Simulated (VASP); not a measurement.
# CF4 in VASP: single point with r2SCAN+D3(BJ)

Aim: the single point of CF4 with r2SCAN+D3(BJ).

Everything below comes from runs of VASP 6.6.1. Logs are shortened: lines on timing, memory, paths and dates and some standing lists are left out, and cuts for length are marked.

## Step 1: The cell of the first run

The cell holds a disordered packing, 40 atoms: a = 8.351 Å, b = 8.351 Å, c = 8.351 Å, α = 90.00°, β = 90.00°, γ = 90.00°.

## Step 2: Single point, r2SCAN+D3(BJ)

POSCAR reads:

```
CF4
1.0
    8.3510380000      0.0000000000      0.0000000000
    0.0000000000      8.3510380000      0.0000000000
    0.0000000000      0.0000000000      8.3510380000
C F
8 32
Direct
    0.6991613434      0.4701256291      0.3172348071
    0.0664199303      0.0380689223      0.8947092522
    0.2712128282      0.5767926197      0.6878745952
    0.5243325410      1.0116291077      0.5336568925
    0.9943898442      0.9159749773      0.3884324956
    0.5759134495     -0.0252048070      0.0701194962
    0.2376231952      0.4481262844      0.1590302978
    0.8081563423      0.5754554454      0.8144884917
    0.6314682679      0.4155636531      0.1849904385
    0.8558923565      0.4485990530      0.3097594115
    0.6677693786      0.6248983016      0.3317335071
    0.6417183642      0.3916450328      0.4426270933
    0.1260453573      0.1846948482      0.8917590997
    0.1216244375     -0.0434705660      0.7710741306
    0.1100535256     -0.0345821798      1.0285198891
   -0.0916789422      0.0465176179      0.8873593438
    0.3359293733      0.6630086909      0.8047200256
    0.1730106069      0.4690712681      0.7504302961
    0.1899699523      0.6718208658      0.5904608803
    0.3851615973      0.5025704632      0.6056892472
    0.6295879830      1.0969757398      0.6170103886
    0.4348904649      0.9248976900      0.6313887553
    0.4318112888      1.1097743706      0.4498383708
    0.6015825288      0.9135905469      0.4358645098
    0.9169248078      0.8689922155      0.5184381230
    0.8998500373      1.0084814442      0.3007706062
    1.1230021250      0.9983578139      0.4301941808
    1.0373044004      0.7886234893      0.3040716141
    0.6754090821     -0.1468965701      0.0889596797
    0.4407890173     -0.0545713837      0.1475780631
    0.6422531434      0.1070881125      0.1262362144
    0.5441431123     -0.0062356860     -0.0837881546
    0.3219261873      0.5390094593      0.2580609457
    0.1576709455      0.3387987631      0.2422314957
    0.1360401115      0.5397679981      0.0793722754
    0.3355270279      0.3751249813      0.0573399721
    0.8458967900      0.4776672295      0.9332048185
    0.6505189881      0.5960962420      0.8102256732
    0.8791010199      0.7158749636      0.8378547243
    0.8564342894      0.5135161524      0.6763898528
```

INCAR.step1 reads:

```
SYSTEM = CF4
  PREC = Accurate
  ENCUT = 1110
  ISMEAR = -1
  SIGMA = 0.02
  LREAL = Auto
  LASPH = .True.
  NELM = 120
  NBANDS = 154
  GGA = PE
  ALGO = Normal
  EDIFF = 1E-5
  LWAVE = .True.
  LCHARG = .False.
  GGA_COMPAT = .False.
```

INCAR.step2 reads:

```
SYSTEM = CF4
  PREC = Accurate
  ENCUT = 1110
  EDIFF = 1E-6
  ISMEAR = -1
  SIGMA = 0.02
  LREAL = Auto
  LASPH = .True.
  NELM = 120
  ALGO = Normal
  ISIF = 2
  LWAVE = .False.
  LCHARG = .True.
  METAGGA = R2SCAN
  LMIXTAU = .True.
  IVDW = 12
  VDW_S6 = 1.0
  VDW_S8 = 0.78981345
  VDW_A1 = 0.49484001
  VDW_A2 = 5.73083694
  LELF = .True.
  LVHAR = .True.
  NBANDS = 154
  ISTART = 1
  GGA_COMPAT = .False.
```

KPOINTS reads:

```
Automatic mesh
0
Gamma
  1 1 1
  0 0 0
```

Potentials or basis: VASP PAW PBE potentials, release 64 (C_h, F_h).

Started as:

```
$ cat potpaw_PBE.64/C_h/POTCAR potpaw_PBE.64/F_h/POTCAR > POTCAR
$ cp INCAR.step1 INCAR
$ mpirun -np 1 vasp_gam > vasp.out
$ cp INCAR.step2 INCAR
$ mpirun -np 1 vasp_gam > vasp.out
```

OUTCAR:

```text
SYSTEM = CF4
   PREC = Accurate
   ENCUT = 1110
   EDIFF = 1E-6
   ISMEAR = -1
   LREAL = Auto
   LASPH = .True.
   NELM = 120
   ISIF = 2
   METAGGA = R2SCAN
   IVDW = 12
   ISTART = 1
 IVDW          = 12

 ion  position               nearest neighbor table
   1  0.699  0.470  0.317-   9 1.32  10 1.32  11 1.32  12 1.33
   2  0.066  0.038  0.895-  14 1.32  13 1.32  15 1.32  16 1.32
   3  0.271  0.577  0.688-  19 1.32  18 1.32  20 1.33  17 1.33
   4  0.524  0.012  0.534-  22 1.32  24 1.32  23 1.33  21 1.33
   5  0.994  0.916  0.388-  27 1.32  25 1.32  28 1.33  26 1.33
   6  0.576  0.975  0.070-  31 1.32  32 1.32  29 1.32  30 1.32
   7  0.238  0.448  0.159-  35 1.32  33 1.32  36 1.33  34 1.33
   8  0.808  0.575  0.814-  37 1.32  40 1.33  38 1.33  39 1.33
   9  0.631  0.416  0.185-   1 1.32
  10  0.856  0.449  0.310-   1 1.32
  11  0.668  0.625  0.332-   1 1.32
  12  0.642  0.392  0.443-   1 1.33
  13  0.126  0.185  0.892-   2 1.32
  14  0.122  0.957  0.771-   2 1.32
[... 24 lines left out ...]
  39  0.879  0.716  0.838-   8 1.33
  40  0.856  0.514  0.676-   8 1.33

  LATTYP: Found a simple cubic cell.
 ALAT       =     8.3510380000

  Lattice vectors:

 A1 = (   8.3510380000,   0.0000000000,   0.0000000000)
 A2 = (   0.0000000000,   8.3510380000,   0.0000000000)
 A3 = (   0.0000000000,   0.0000000000,   8.3510380000)

Analysis of symmetry for initial positions (statically):
=====================================================================
 Subroutine PRICEL returns:
 Original cell was already a primitive cell.

 Routine SETGRP: Setting up the symmetry group for a
 simple cubic supercell.

 Subroutine GETGRP returns: Found  1 space group operations
 (whereof  1 operations were pure point group operations)
 out of a pool of 48 trial point group operations.

The static configuration has the point symmetry C_1 .

Analysis of symmetry for dynamics (positions and initial velocities):
=====================================================================
 Subroutine PRICEL returns:
 Original cell was already a primitive cell.

 Routine SETGRP: Setting up the symmetry group for a
 simple cubic supercell.

 Subroutine GETGRP returns: Found  1 space group operations
 (whereof  1 operations were pure point group operations)
 out of a pool of 48 trial point group operations.

The dynamic configuration has the point symmetry C_1 .

 Subroutine INISYM returns: Found  1 space group operations
 (whereof  1 operations are pure point group operations),
 and found     1 'primitive' translations

----------------------------------------------------------------------------------------

                                     Primitive cell

  volume of cell :     582.4000

  direct lattice vectors                    reciprocal lattice vectors
     8.351038000  0.000000000  0.000000000     0.119745593  0.000000000  0.000000000
     0.000000000  8.351038000  0.000000000     0.000000000  0.119745593  0.000000000
     0.000000000  0.000000000  8.351038000     0.000000000  0.000000000  0.119745593

  length of vectors
     8.351038000  8.351038000  8.351038000     0.119745593  0.119745593  0.119745593

  position of ions in fractional coordinates (direct lattice)
     0.699161343  0.470125629  0.317234807
     0.066419930  0.038068922  0.894709252
     0.271212828  0.576792620  0.687874595
     0.524332541  0.011629108  0.533656892
     0.994389844  0.915974977  0.388432496
     0.575913449  0.974795193  0.070119496
[... 32 lines left out ...]
     0.879101020  0.715874964  0.837854724
     0.856434289  0.513516152  0.676389853

  ion indices of the primitive-cell ions
   primitive index   ion index
                 1           1
                 2           2
                 3           3
                 4           4
                 5           5
                 6           6
[... 32 lines left out ...]
                39          39
                40          40

----------------------------------------------------------------------------------------

 KPOINTS: Automatic mesh

Automatic generation of k-mesh.
 Grid dimensions read from file:
 generate k-points for:    1    1    1

 Generating k-lattice:

  Cartesian coordinates                     Fractional coordinates (reciprocal lattice)
     0.119745593  0.000000000  0.000000000     1.000000000  0.000000000  0.000000000
     0.000000000  0.119745593  0.000000000     0.000000000  1.000000000  0.000000000
     0.000000000  0.000000000  0.119745593     0.000000000  0.000000000  1.000000000

  Length of vectors
     0.119745593  0.119745593  0.119745593

  Shift w.r.t. Gamma in fractional coordinates (k-lattice)
     0.000000000  0.000000000  0.000000000

 Subroutine IBZKPT returns following result:
 ===========================================

 Found      1 irreducible k-points:

 Following reciprocal coordinates:
            Coordinates               Weight
  0.000000  0.000000  0.000000      1.000000
   k-points           NKPTS =      1   k-points in BZ     NKDIM =      1   number of bands    NBANDS=    154
   number of dos      NEDOS =    301   number of ions     NIONS =     40
   total plane-waves  NPLWV = 884736
   dimension x,y,z NGX =    96 NGY =   96 NGZ =   96
   dimension x,y,z NGXF=   192 NGYF=  192 NGZF=  192
   ions per type =               8  32
   NGX,Y,Z   is equivalent  to a cutoff of  19.11, 19.11, 19.11 a.u.
   NGXF,Y,Z  is equivalent  to a cutoff of  38.22, 38.22, 38.22 a.u.
 SYSTEM =  CF4
   PREC   = accura    normal or accurate (medium, high low for compatibility)
   ISTART =      1    job   : 0-new  1-cont  2-samecut
   ICHARG =      0    charge: 1-file 2-atom 10-const
   ISPIN  =      1    spin polarized calculation?
   LNONCOLLINEAR =      F non collinear calculations
   LSORBIT =      F    spin-orbit coupling
   LASPH  =      T    aspherical Exc in radial PAW
   ENCUT  = 1110.0 eV  81.58 Ry    9.03 a.u.  22.69 22.69 22.69*2*pi/ulx,y,z
   NELM   =    120;   NELMIN=  2; NELMDL=  0     # of ELM steps
   EDIFF  = 0.1E-05   stopping-criterion for ELM
   LREAL  =      T    real-space projection
   EDIFFG = 0.1E-04   stopping-criterion for IOM
   NSW    =      0    number of steps for IOM
   IBRION =     -1    ionic relax: 0-MD 1-quasi-New 2-CG
   NFREE  =      0    steps in history (QN), initial steepest desc. (CG)
   ISIF   =      2    stress and relaxation
   ISYM   =      2    0-nonsym 1-usesym 2-fastsym
   POTIM  = 0.5000    time-step for ionic-motion
   TEBEG  =    0.0;   TEEND  =   0.0 temperature during run
   PSTRESS=    0.0 pullay stress
   NELECT =     256.0000    total number of electrons
   NUPDOWN=      -1.0000    fix difference up-down
   EMIN   =  10.00;   EMAX   =-10.00  energy-range for DOS
   EFERMI =   0.00;   METHOD = LEGACY
   ISMEAR =    -1;   SIGMA  =   0.02  broadening in eV -4-tet -1-fermi 0-gaus
   EFERMI_NEDOS =   21; number of points for ismear=-14 and -15
   IALGO  =     38    algorithm
   IMIX   =      4    mixing-type and parameters
     AMIX     =   0.40;   BMIX     =  1.00
     AMIX_MAG =   1.60;   BMIX_MAG =  1.00
  volume/ion in A,a.u.               =      14.56        98.26
  Fermi-wavevector in a.u.,A,eV,Ry     =   1.244747  2.352230 21.080794  1.549395
  Thomas-Fermi vector in A             =   2.379000
   LORBIT       =      0    0 simple, 1 ext, 2 COOP (PROOUT), +10 PAW based schemes
   METAGGA = R2SCAN    functional components
   LHFCALC =     F    Hartree Fock is set to
   AEXX    =    0.0000 exact exchange contribution
   IVDW    =    12    specifies the selected vdW correction
   LEPSILON=     F    determine dielectric tensor
   LRPA    =     F    only Hartree local field effects (RPA)
 non-spin polarized calculation
  energy-cutoff  :     1110.00
  volume of cell :      582.40
 maximum number of plane-waves:     24443
 NGX is ok and might be reduce to    90
   NGX = 45   NGY = 45   NGZ = 45

 number of electron     256.0000005 magnetization

 Free energy of the ion-electron system (eV)
  ---------------------------------------------------
  ext. energy  EPLUGINS =         0.00000000
  ---------------------------------------------------
  free energy    TOTEN  =      -258.83972029 eV

  energy without entropy =     -258.83972029  energy(sigma->0) =     -258.83972029

 E-fermi :  -4.8281     XC(G=0):  -7.8037

 val. band max:       -5.3482790677   @ k =   0.0000   0.0000   0.0000
 cond. band min:       4.7700385614   @ k =   0.0000   0.0000   0.0000
 fundamental gap:     10.1183176291
 Fermi energy:        -4.8281196185

 k-point     1 :       0.0000    0.0000    0.0000
  band No.  band energies     occupation
      1     -31.2513      2.00000
      2     -31.2033      2.00000
      3     -31.1887      2.00000
      4     -31.1537      2.00000
      5     -31.1425      2.00000
      6     -31.1326      2.00000
[... 132 lines left out ...]
    139       8.4802      0.00000
    140       8.5297      0.00000
 [bands above 140 left out]

------------------------ aborting loop because EDIFF is reached ----------------------------------------

 Edisp (eV)   -0.73922

 E8    (eV) :    -0.1223

  FORCE on cell =-STRESS in cart. coord.  units (eV):
  Direction    XX          YY          ZZ          XY          YZ          ZX
  --------------------------------------------------------------------------------------
  -------------------------------------------------------------------------------------
  Total       1.10289    -0.68078     1.10172     0.26344    -0.05148     0.29648
  in kB       3.03403    -1.87281     3.03082     0.72473    -0.14163     0.81561
  external pressure =        1.40 kB  Pullay stress =        0.00 kB

 VOLUME and BASIS-vectors are now :
 -----------------------------------------------------------------------------
  energy-cutoff  :     1110.00
  volume of cell :      582.40
      direct lattice vectors                 reciprocal lattice vectors
     8.351038000  0.000000000  0.000000000     0.119745593  0.000000000  0.000000000
     0.000000000  8.351038000  0.000000000     0.000000000  0.119745593  0.000000000
     0.000000000  0.000000000  8.351038000     0.000000000  0.000000000  0.119745593

 POSITION                                       TOTAL-FORCE (eV/Angst)
 -----------------------------------------------------------------------------------
      5.83872      3.92604      2.64924        -0.029241      0.011500      0.044724
      0.55468      0.31792      7.47175         0.002345     -0.000608      0.006004
      2.26491      4.81682      5.74447         0.105881     -0.047955      0.033085
      4.37872      0.09712      4.45659         0.031147      0.110540     -0.018237
      8.30419      7.64934      3.24381        -0.003994     -0.006879     -0.052222
      4.80948      8.14055      0.58557        -0.052789      0.010509     -0.017764
[... 32 lines left out ...]
      7.34141      5.97830      6.99696        -0.018579     -0.128955     -0.080080
      7.15212      4.28839      5.64856        -0.050854      0.087706      0.107457
 -----------------------------------------------------------------------------------
    total drift:                                0.019770     -0.020955     -0.006802

  FREE ENERGIE OF THE ION-ELECTRON SYSTEM (eV)
  ---------------------------------------------------
  free  energy   TOTEN  =      -259.5789415095 eV

  energy  without entropy=     -259.5789415095  energy(sigma->0) =     -259.57894151
```

Run time: 33 min. Hardware: 1 thread of Intel Xeon Platinum 8259CL at 2.50GHz (Skylake/Cascade Lake), shared host; peak memory 1.8 GiB.

Results:

| Property | Result |
| --- | --- |
| Free energy | -259.5789 eV |
| Pressure | 0.1 GPa |
| Largest force | 0.210 eV/Å |
| Band gap on the k mesh | 10.12 eV |
| Dispersion energy per atom | -0.018 eV |

Forces in eV/Å, atoms in the order of the input:
```
C   -0.029  0.011  0.045
C    0.002 -0.001  0.006
C    0.106 -0.048  0.033
C    0.031  0.111 -0.018
C   -0.004 -0.007 -0.052
C   -0.053  0.011 -0.018
C    0.017 -0.074  0.016
C   -0.076  0.033 -0.043
F    0.038  0.020  0.003
F    0.095 -0.008 -0.022
F    0.021 -0.032  0.103
F   -0.017  0.013 -0.082
F    0.062  0.096  0.030
F    0.026 -0.045 -0.086
F   -0.004 -0.020  0.080
F   -0.108 -0.012 -0.005
F   -0.095 -0.106 -0.108
F    0.072  0.017 -0.048
F   -0.014  0.017 -0.022
F   -0.090  0.104  0.154
F   -0.118 -0.123 -0.082
F   -0.048  0.088  0.004
F    0.104 -0.035  0.071
F   -0.017  0.101 -0.049
F   -0.033 -0.022  0.041
F    0.004  0.014  0.019
F    0.072 -0.016 -0.013
F   -0.018  0.013  0.005
F    0.050 -0.098 -0.005
F   -0.082 -0.028  0.022
F   -0.027  0.020  0.060
F   -0.004 -0.007 -0.065
F    0.041 -0.015  0.066
F    0.098  0.059 -0.054
F   -0.026 -0.045 -0.005
F   -0.069  0.096  0.050
F   -0.040 -0.045 -0.095
F    0.206  0.001  0.039
F   -0.019 -0.129 -0.080
F   -0.051  0.088  0.107
```

Stress tensor (GPa, compression positive):
```
 0.30  0.07  0.08
 0.07 -0.19 -0.01
 0.08 -0.01  0.30
```

Caveat: the k points lie up to 0.75 Å⁻¹ apart; the PAW data sets were made with another functional, which shifts forces and pressure a little.
